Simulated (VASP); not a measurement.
# Ti3C (P4/mmm) in VASP: further runs

The runs below take Ti3C through single point, with PBE.

Everything below comes from runs of VASP 6.6.1. Logs are shortened: lines on timing, memory, paths and dates and some standing lists are left out, and cuts for length are marked.

## (1) The cell of the first run

The structure is tetragonal, space group P4/mmm (No. 123). Conventional cell: a = 2.956 Å, b = 2.956 Å, c = 7.230 Å, α = 90.00°, β = 90.00°, γ = 90.00°. Ti (site symmetry 4mm) has 1 C at 2.09 Å within 2.8 Å. Ti (site symmetry 4/mmm) has 4 C at 2.09 Å within 2.8 Å. Within 2.8 Å of C (site symmetry 4/mmm) lie 6 Ti at 2.09 Å.

The cell was generated, and may not be a known phase.

## (2) Single point, PBE

The input, INCAR:

```
SYSTEM = Ti3C
PREC = Accurate
ENCUT = 600
EDIFF = 1E-6
ISMEAR = 0
SIGMA = 0.2
LREAL = .False.
LASPH = .True.
NELM = 120
ALGO = Normal
ISIF = 2
LWAVE = .False.
LCHARG = .False.
GGA = PE
NBANDS = 28
GGA_COMPAT = .False.
```

The input, KPOINTS:

```
regular mesh
0
Gamma
  6 6 4
  0 0 0
```

The input, POSCAR:

```
Ti3C
1.0
    2.9557675058      0.0000000000      0.0000000000
    0.0000000000      2.9557675058      0.0000000000
    0.0000000000      0.0000000000      7.2295081203
Ti C
3 1
Direct
    0.0000000000      0.0000000000      0.2104786580
    0.0000000000      0.0000000000      0.7895213420
    0.5000000000      0.5000000000      0.5000000000
    0.0000000000      0.0000000000      0.5000000000
```

Potentials or basis: VASP PAW PBE potentials, release 64 (Ti_sv, C).

Command:

```console
$ cat potpaw_PBE.64/Ti_sv/POTCAR potpaw_PBE.64/C/POTCAR > POTCAR
$ mpirun -np 1 vasp_std > vasp.out
```

OUTCAR:

```text
SYSTEM = Ti3C
   PREC = Accurate
   ENCUT = 600
   EDIFF = 1E-6
   ISMEAR = 0
   LREAL = .False.
   LASPH = .True.
   NELM = 120
   ISIF = 2
   GGA = PE

 ion  position               nearest neighbor table
   1  0.000  0.000  0.210-   4 2.09
   2  0.000  0.000  0.790-   4 2.09
   3  0.500  0.500  0.500-   4 2.09   4 2.09   4 2.09   4 2.09
   4  0.000  0.000  0.500-   3 2.09   3 2.09   3 2.09   3 2.09   1 2.09   2 2.09

  LATTYP: Found a simple tetragonal cell.
 ALAT       =     2.9557675058
 C/A-ratio  =     2.4458987746

  Lattice vectors:

 A1 = (   2.9557675058,   0.0000000000,   0.0000000000)
 A2 = (   0.0000000000,   2.9557675058,   0.0000000000)
 A3 = (   0.0000000000,   0.0000000000,   7.2295081203)

Analysis of symmetry for initial positions (statically):
=====================================================================
 Subroutine PRICEL returns:
 Original cell was already a primitive cell.

 Routine SETGRP: Setting up the symmetry group for a
 simple tetragonal supercell.

 Subroutine GETGRP returns: Found 16 space group operations
 (whereof 16 operations were pure point group operations)
 out of a pool of 16 trial point group operations.

The static configuration has the point symmetry D_4h.

Analysis of symmetry for dynamics (positions and initial velocities):
=====================================================================
 Subroutine PRICEL returns:
 Original cell was already a primitive cell.

 Routine SETGRP: Setting up the symmetry group for a
 simple tetragonal supercell.

 Subroutine GETGRP returns: Found 16 space group operations
 (whereof 16 operations were pure point group operations)
 out of a pool of 16 trial point group operations.

The dynamic configuration has the point symmetry D_4h.

 Subroutine INISYM returns: Found 16 space group operations
 (whereof 16 operations are pure point group operations),
 and found     1 'primitive' translations

----------------------------------------------------------------------------------------

                                     Primitive cell

  volume of cell :      63.1610

  direct lattice vectors                    reciprocal lattice vectors
     2.955767506  0.000000000  0.000000000     0.338321603  0.000000000  0.000000000
     0.000000000  2.955767506  0.000000000     0.000000000  0.338321603  0.000000000
     0.000000000  0.000000000  7.229508120     0.000000000  0.000000000  0.138321997

  length of vectors
     2.955767506  2.955767506  7.229508120     0.338321603  0.338321603  0.138321997

  position of ions in fractional coordinates (direct lattice)
     0.000000000  0.000000000  0.210478658
     0.000000000  0.000000000  0.789521342
     0.500000000  0.500000000  0.500000000
     0.000000000  0.000000000  0.500000000

  ion indices of the primitive-cell ions
   primitive index   ion index
                 1           1
                 2           2
                 3           3
                 4           4

----------------------------------------------------------------------------------------

 KPOINTS: regular mesh

Automatic generation of k-mesh.
 Grid dimensions read from file:
 generate k-points for:    6    6    4

 Generating k-lattice:

  Cartesian coordinates                     Fractional coordinates (reciprocal lattice)
     0.056386934  0.000000000  0.000000000     0.166666667  0.000000000  0.000000000
     0.000000000  0.056386934  0.000000000     0.000000000  0.166666667  0.000000000
     0.000000000  0.000000000  0.034580499     0.000000000  0.000000000  0.250000000

  Length of vectors
     0.056386934  0.056386934  0.034580499

  Shift w.r.t. Gamma in fractional coordinates (k-lattice)
     0.000000000  0.000000000  0.000000000

 Subroutine IBZKPT returns following result:
 ===========================================

 Found     30 irreducible k-points:

 Following reciprocal coordinates:
            Coordinates               Weight
  0.000000  0.000000  0.000000      1.000000
  0.166667  0.000000  0.000000      4.000000
  0.333333  0.000000  0.000000      4.000000
  0.500000  0.000000  0.000000      2.000000
  0.166667  0.166667  0.000000      4.000000
  0.333333  0.166667  0.000000      8.000000
[... 16 lines left out ...]
  0.333333  0.000000  0.500000      4.000000
  0.500000  0.000000  0.500000      2.000000
 [... further k-points ...]
   k-points           NKPTS =     30   k-points in BZ     NKDIM =     30   number of bands    NBANDS=     28
   number of dos      NEDOS =    301   number of ions     NIONS =      4
   total plane-waves  NPLWV =  34560
   dimension x,y,z NGX =    24 NGY =   24 NGZ =   60
   dimension x,y,z NGXF=    48 NGYF=   48 NGZF=  120
   ions per type =               3   1
   NGX,Y,Z   is equivalent  to a cutoff of  13.50, 13.50, 13.80 a.u.
   NGXF,Y,Z  is equivalent  to a cutoff of  27.00, 27.00, 27.59 a.u.
 SYSTEM =  Ti3C
   PREC   = accura    normal or accurate (medium, high low for compatibility)
   ISTART =      0    job   : 0-new  1-cont  2-samecut
   ICHARG =      2    charge: 1-file 2-atom 10-const
   ISPIN  =      1    spin polarized calculation?
   LNONCOLLINEAR =      F non collinear calculations
   LSORBIT =      F    spin-orbit coupling
   LASPH  =      T    aspherical Exc in radial PAW
   ENCUT  =  600.0 eV  44.10 Ry    6.64 a.u.   5.90  5.90 14.44*2*pi/ulx,y,z
   NELM   =    120;   NELMIN=  2; NELMDL= -5     # of ELM steps
   EDIFF  = 0.1E-05   stopping-criterion for ELM
   LREAL  =      F    real-space projection
   EDIFFG = 0.1E-04   stopping-criterion for IOM
   NSW    =      0    number of steps for IOM
   IBRION =     -1    ionic relax: 0-MD 1-quasi-New 2-CG
   NFREE  =      0    steps in history (QN), initial steepest desc. (CG)
   ISIF   =      2    stress and relaxation
   ISYM   =      2    0-nonsym 1-usesym 2-fastsym
   POTIM  = 0.5000    time-step for ionic-motion
   TEBEG  =    0.0;   TEEND  =   0.0 temperature during run
   PSTRESS=    0.0 pullay stress
   NELECT =      40.0000    total number of electrons
   NUPDOWN=      -1.0000    fix difference up-down
   EMIN   =  10.00;   EMAX   =-10.00  energy-range for DOS
   EFERMI =   0.00;   METHOD = LEGACY
   ISMEAR =     0;   SIGMA  =   0.20  broadening in eV -4-tet -1-fermi 0-gaus
   EFERMI_NEDOS =   21; number of points for ismear=-14 and -15
   IALGO  =     38    algorithm
   IMIX   =      4    mixing-type and parameters
     AMIX     =   0.40;   BMIX     =  1.00
     AMIX_MAG =   1.60;   BMIX_MAG =  1.00
  volume/ion in A,a.u.               =      15.79       106.56
  Fermi-wavevector in a.u.,A,eV,Ry     =   1.405870  2.656708 26.891501  1.976470
  Thomas-Fermi vector in A             =   2.528287
   LORBIT       =      0    0 simple, 1 ext, 2 COOP (PROOUT), +10 PAW based schemes
   GGA     = PE    functional components
   LHFCALC =     F    Hartree Fock is set to
   AEXX    =    0.0000 exact exchange contribution
   IVDW    =     0    specifies the selected vdW correction
   LEPSILON=     F    determine dielectric tensor
   LRPA    =     F    only Hartree local field effects (RPA)
 non-spin polarized calculation
 Gauss-broadening in eV      SIGMA  =   0.20
  energy-cutoff  :      600.00
  volume of cell :       63.16
 maximum number of plane-waves:      2152
 NGX is ok and might be reduce to    24

 number of electron      39.9999992 magnetization

 Free energy of the ion-electron system (eV)
  ---------------------------------------------------
  ext. energy  EPLUGINS =         0.00000000
  ---------------------------------------------------
  free energy    TOTEN  =       -33.15546396 eV

  energy without entropy =      -33.07029401  energy(sigma->0) =      -33.11287899

 E-fermi :   7.1234     XC(G=0): -11.1078

 val. band max:        7.1181006441   @ k =   0.3333   0.0000   0.2500
 cond. band min:       7.1248362943   @ k =   0.3333   0.0000   0.0000
 fundamental gap:      0.0067356501
 Fermi energy:         7.1234101748

 k-point     1 :       0.0000    0.0000    0.0000
  band No.  band energies     occupation
      1     -49.6492      2.00000
      2     -49.6327      2.00000
      3     -49.1271      2.00000
      4     -25.9506      2.00000
      5     -25.9058      2.00000
      6     -25.7620      2.00000
[... 20 lines left out ...]
     27       9.9663      0.00000
     28      10.1692      0.00000

 k-point     2 :       0.1667    0.0000    0.0000
  band No.  band energies     occupation
      1     -49.6398      2.00000
      2     -49.6245      2.00000
      3     -49.1186      2.00000
      4     -25.9616      2.00000
      5     -25.8932      2.00000
      6     -25.8339      2.00000
[... 20 lines left out ...]
     27       9.6343      0.00000
     28       9.6538      0.00000

 k-point     3 :       0.3333    0.0000    0.0000
  band No.  band energies     occupation
      1     -49.6209      2.00000
      2     -49.6080      2.00000
      3     -49.1014      2.00000
      4     -26.0074      2.00000
      5     -25.9975      2.00000
      6     -25.9717      2.00000
[... 20 lines left out ...]
     27       9.5625      0.00000
     28       9.9487      0.00000

 k-point     4 :       0.5000    0.0000    0.0000
  band No.  band energies     occupation
      1     -49.6114      2.00000
      2     -49.5997      2.00000
      3     -49.0929      2.00000
      4     -26.0720      2.00000
      5     -26.0506      2.00000
      6     -26.0330      2.00000
[... 578 lines left out ...]
     27       9.5330      0.00000
     28       9.9826      0.00000

 k-point    23 :       0.3333    0.0000    0.5000
  band No.  band energies     occupation
      1     -49.6196      2.00000
      2     -49.6093      2.00000
      3     -49.1014      2.00000
      4     -26.0123      2.00000
      5     -25.9696      2.00000
      6     -25.9283      2.00000
[... 20 lines left out ...]
     27       9.8346      0.00000
     28      10.0105      0.00000

 k-point    24 :       0.5000    0.0000    0.5000
  band No.  band energies     occupation
      1     -49.6113      2.00000
      2     -49.5999      2.00000
      3     -49.0929      2.00000
      4     -26.0856      2.00000
      5     -26.0362      2.00000
      6     -25.9558      2.00000
[... 20 lines left out ...]
     27      10.0476      0.00000
     28      10.3333      0.00000

 [... further k-points ...]
[... 5 lines left out ...]
  --------------------------------------------------------------------------------------
  -------------------------------------------------------------------------------------
  Total       -0.0140199     -0.0140199      0.0129927      0.0000000      0.0000000      0.0000000
  in kB       -0.3556372     -0.3556372      0.3295795      0.0000000      0.0000000      0.0000000
  external PRESSURE =      -0.1272316 kB  Pullay stress =       0.0000000 kB

 VOLUME and BASIS-vectors are now :
 -----------------------------------------------------------------------------
  energy-cutoff  :      600.00
  volume of cell :       63.16
      direct lattice vectors                 reciprocal lattice vectors
     2.955767506  0.000000000  0.000000000     0.338321603  0.000000000  0.000000000
     0.000000000  2.955767506  0.000000000     0.000000000  0.338321603  0.000000000
     0.000000000  0.000000000  7.229508120     0.000000000  0.000000000  0.138321997

 POSITION                                       TOTAL-FORCE (eV/Angst)
 -----------------------------------------------------------------------------------
      0.00000      0.00000      1.52166         0.000000      0.000000     -0.020985
      0.00000      0.00000      5.70785         0.000000      0.000000      0.020985
      1.47788      1.47788      3.61475         0.000000      0.000000      0.000000
      0.00000      0.00000      3.61475         0.000000      0.000000      0.000000
 -----------------------------------------------------------------------------------
    total drift:                                0.000000      0.000000     -0.000000

  FREE ENERGIE OF THE ION-ELECTRON SYSTEM (eV)
  ---------------------------------------------------
  free  energy   TOTEN  =       -33.1554639602 eV

  energy  without entropy=      -33.0702940118  energy(sigma->0) =      -33.11287899
```

Run time: 53 s. Hardware: 1 thread of Intel Xeon 8481C, shared host; peak memory 0.21 GiB.

What came out:

```
Free energy            : -33.1555 eV
Pressure               : 0.0 GPa
Largest force          : 0.021 eV/Å
Band gap on the k mesh : zero (bands 20 and 21 overlap by 0.12 eV)
```

Forces in eV/Å, atoms in the order of the input:
```
Ti   0.000  0.000 -0.021
Ti   0.000  0.000  0.021
Ti   0.000  0.000  0.000
C    0.000  0.000  0.000
```

## (3) Single point, PBE

This run uses another cell than the first one, of 14.02 Å³/atom.

The input, INCAR:

```
SYSTEM = Ti3C
  PREC = Accurate
  ENCUT = 600
  EDIFF = 1E-6
  ISMEAR = 0
  SIGMA = 0.2
  LREAL = .False.
  LASPH = .True.
  NELM = 120
  ALGO = Normal
  ISIF = 2
  LWAVE = .False.
  LCHARG = .False.
  GGA = PE
  NBANDS = 28
  GGA_COMPAT = .False.
```

The input, KPOINTS:

```
Automatic mesh
0
Gamma
  5 5 5
  0 0 0
```

The input, POSCAR:

```
Ti3C
1.0
    3.4454451420      0.0000000000      0.0000000000
    0.0000000000      3.4454451420      0.0000000000
    0.0000000000      0.0000000000      4.7241738265
Ti C
3 1
Direct
    0.5000000000      0.5000000000      0.0000000000
    0.0000000000      0.0000000000      0.0000000000
    0.0000000000      0.0000000000      0.5000000000
    0.5000000000      0.5000000000      0.5000000000
```

Potentials or basis: VASP PAW PBE potentials, release 64 (Ti_sv, C).

Command:

```console
$ cat potpaw_PBE.64/Ti_sv/POTCAR potpaw_PBE.64/C/POTCAR > POTCAR
$ mpirun -np 1 vasp_std > vasp.out
```

It took 38 s on 1 thread of Intel Xeon 8481C, shared host; peak memory 0.18 GiB.

It converged, with:

```
Free energy            : -29.6847 eV
Pressure               : 0.0 GPa
Band gap on the k mesh : zero (bands 20 and 21 overlap by 0.93 eV)
```

Stress tensor (GPa, compression positive):
```
-0.19  0.00  0.00
 0.00 -0.19  0.00
 0.00  0.00  0.38
```

Levels at points of the mesh, in eV from the Fermi level:
| k point | band 17 | band 18 | band 19 | band 20 | band 21 | band 22 | band 23 | band 24 |
| --- | --- | --- | --- | --- | --- | --- | --- | --- |
| (0.00, 0.00, 0.00) | -1.68 | -1.50 | -1.12 | -1.12 | -0.04 | -0.04 | 0.28 | 1.69 |

Caveat: the k points lie up to 0.36 Å⁻¹ apart, too coarse for converged energies and pressures of a metal.

The gap in the log of VASP goes by the Fermi energy; the results here count the filled bands.